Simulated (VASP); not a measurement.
Input of a VASP 6.6.1 run:

INCAR

```
SYSTEM = Fe2O3
PREC = Accurate
ENCUT = 700
EDIFF = 1E-6
ISMEAR = -1
SIGMA = 0.05
LREAL = .FALSE.
LASPH = .TRUE.
NELM = 200
ALGO = Normal
ISIF = 2
LWAVE = .FALSE.
LCHARG = .FALSE.
ISPIN = 2
MAGMOM = 4 4 -4 -4 0 0 0 0 0 0
LORBIT = 11
LMAXMIX = 4
LDAU = .TRUE.
LDAUTYPE = 2
LDAUL = 2 -1
LDAUU = 4 0
LDAUJ = 0 0
LDAUPRINT = 1
GGA = PE
NBANDS = 65
GGA_COMPAT = .FALSE.
```

KPOINTS

```
regular mesh
0
G
  5 5 5
  0 0 0
```

Contents of POSCAR:

```
Fe2O3
1.0
    2.5190000000      1.4543453300      4.5906666700
   -2.5190000000      1.4543453300      4.5906666700
    0.0000000000     -2.9086906600      4.5906666700
Fe O
4 6
Direct
    0.3553000000      0.3553000000      0.3553000000
    0.1447000000      0.1447000000      0.1447000000
    0.6447000000      0.6447000000      0.6447000000
    0.8553000000      0.8553000000      0.8553000000
    0.5559000000      0.9441000000      0.2500000000
    0.2500000000      0.5559000000      0.9441000000
    0.9441000000      0.2500000000      0.5559000000
    0.4441000000      0.0559000000      0.7500000000
    0.7500000000      0.4441000000      0.0559000000
    0.0559000000      0.7500000000      0.4441000000
```

Potentials or basis: VASP PAW PBE potentials, release 64 (Fe_sv, O).

Launch:

```sh
$ cat potpaw_PBE.64/Fe_sv/POTCAR potpaw_PBE.64/O/POTCAR > POTCAR
$ mpirun -np 1 vasp_std > vasp.out
```

Question: What does it give for the pressure?

Answer: 7.7 GPa.

Question: What does it give for the largest force?

Answer: 0.414 eV/Å.

Stress tensor (GPa, compression positive):
```
9.40 0.00 0.00
0.00 9.40 0.00
0.00 0.00 4.28
```

Caveat: the stress differs along the axes, from 4 to 9 GPa. The state reached can hang on the start; a lower one may exist.

Timing: the PBE+U single point behind this (10 atoms in its input) took 6.3 min of wall time on one MPI rank of Intel Xeon 6975P-C (Granite Rapids). The host was shared with other jobs, which can slow a run.
